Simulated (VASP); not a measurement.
A run of VASP 6.6.1:

Contents of INCAR:

```
SYSTEM = Al5P2
  PREC = Accurate
  ENCUT = 510
  EDIFF = 1E-7
  ISMEAR = 0
  SIGMA = 0.1
  LREAL = .False.
  LASPH = .True.
  NELM = 120
  ALGO = Normal
  ISIF = 3
  LWAVE = .False.
  LCHARG = .False.
  GGA = PE
  IBRION = 2
  NSW = 100
  EDIFFG = -0.01
  GGA_COMPAT = .False.
  NELMIN = 4
  KPAR = 8
```

KPOINTS

```
regular mesh
0
Gamma
  6 6 6
  0 0 0
```

The input POSCAR:

```
Al5P2
1.0
    7.7897935686     -2.7544639378      0.0000000000
    7.7897935686      2.7544639378      0.0000000000
   -1.1751676397      0.0000000000      5.7248868692
Al P
10 4
Direct
    0.4263165943      0.1549461037      0.7032255539
    0.1549461037      0.4263165943      0.2032255539
    0.9550679386      0.8099900995      0.9029087091
    0.8099900995      0.9550679386      0.4029087091
    0.5736834057      0.8450538963      0.2967744461
    0.8450538963      0.5736834057      0.7967744461
    0.0449320614      0.1900099005      0.0970912909
    0.1900099005      0.0449320614      0.5970912909
    0.3161374476      0.6838625524      0.2500000000
    0.6838625524      0.3161374476      0.7500000000
    0.2455644818      0.5475262883      0.5787034323
    0.5475262883      0.2455644818      0.0787034323
    0.7544355182      0.4524737117      0.4212965677
    0.4524737117      0.7544355182      0.9212965677
```

Potentials or basis: VASP PAW PBE potentials, release 64 (Al, P).

Launch:

```console
$ cat potpaw_PBE.64/Al/POTCAR potpaw_PBE.64/P/POTCAR > POTCAR
$ mpirun -np 8 vasp_std > vasp.out
```

Hardware: 8 MPI ranks on Intel(R) Xeon(R) Platinum 8259CL CPU @ 2.50GHz (Skylake/Cascade Lake), on a shared host.

Estimate the wall time of this run.

It took 32 min on 8 MPI ranks on Intel(R) Xeon(R) Platinum 8259CL CPU @ 2.50GHz (Skylake/Cascade Lake), with other jobs on the host, peak memory 0.79 GiB a rank. Counts: scf iterations 129, k points 68, ion steps 16.
